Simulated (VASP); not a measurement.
A run of VASP 6.6.1 is set up as follows.

The input POSCAR:

```
AlN
1.0
    3.1066945025      0.0000000000      0.0000000000
   -1.5533472512      2.6904763609      0.0000000000
    0.0000000000      0.0000000000      4.9785885509
Al N
2 2
Direct
    0.3333333333      0.6666666667     -0.0007956041
    0.6666666667      0.3333333333      0.4992043959
    0.3333333333      0.6666666667      0.3807956041
    0.6666666667      0.3333333333      0.8807956041
```

File INCAR.step1:

```
SYSTEM = AlN
ALGO     = Normal         ! electronic algorithm
EDIFF    = 1E-5           ! SCF threshold, eV
ENCUT    = 660            ! plane-wave cutoff, eV
GGA      = PE             ! functional
GGA_COMPAT= .FALSE.      
ISMEAR   = 0              ! smearing method
LASPH    = .TRUE.         ! aspherical terms in the spheres
LCHARG   = .FALSE.        ! write CHGCAR
LREAL    = .FALSE.        ! projectors in reciprocal space
LWAVE    = .TRUE.         ! write WAVECAR
NBANDS   = 16             ! bands
NELM     = 120            ! most SCF steps
PREC     = Accurate       ! precision mode
SIGMA    = 0.01           ! smearing width, eV
```

INCAR.step2

```
SYSTEM = AlN
ALGO     = Normal         ! electronic algorithm
EDIFF    = 1E-6           ! SCF threshold, eV
ENCUT    = 660            ! plane-wave cutoff, eV
GGA_COMPAT= .FALSE.      
ISIF     = 2              ! what is computed and relaxed
ISMEAR   = 0              ! smearing method
ISTART   = 1            
LASPH    = .TRUE.         ! aspherical terms in the spheres
LCHARG   = .FALSE.        ! write CHGCAR
LMIXTAU  = .TRUE.       
LREAL    = .FALSE.        ! projectors in reciprocal space
LWAVE    = .FALSE.        ! write WAVECAR
METAGGA  = R2SCAN         ! meta-GGA
NBANDS   = 16             ! bands
NELM     = 120            ! most SCF steps
PREC     = Accurate       ! precision mode
SIGMA    = 0.01           ! smearing width, eV
```

File KPOINTS:

```
k-points
0
G
  6 6 2
  0 0 0
```

Potentials or basis: VASP PAW PBE potentials, release 64 (Al, N).

The run is started by

```console
$ cat potpaw_PBE.64/Al/POTCAR potpaw_PBE.64/N/POTCAR > POTCAR
$ cp INCAR.step1 INCAR
$ mpirun -np 1 vasp_std > vasp.out
$ cp INCAR.step2 INCAR
$ mpirun -np 1 vasp_std > vasp.out
```

(1) Estimate the band gap on the k mesh.

(2) What does it give for the pressure?

Results:

(1) 4.92 eV.

(2) -0.4 GPa.

Caveat: the k points lie up to 0.63 Å⁻¹ apart; the PAW data sets were made with another functional, which shifts forces and pressure a little.

Run time: the r2SCAN single point behind this (4 atoms in its input) needed 56 s on one MPI rank of Intel Xeon Platinum 8259CL (Skylake/Cascade Lake). The host was shared, so the time is rough.
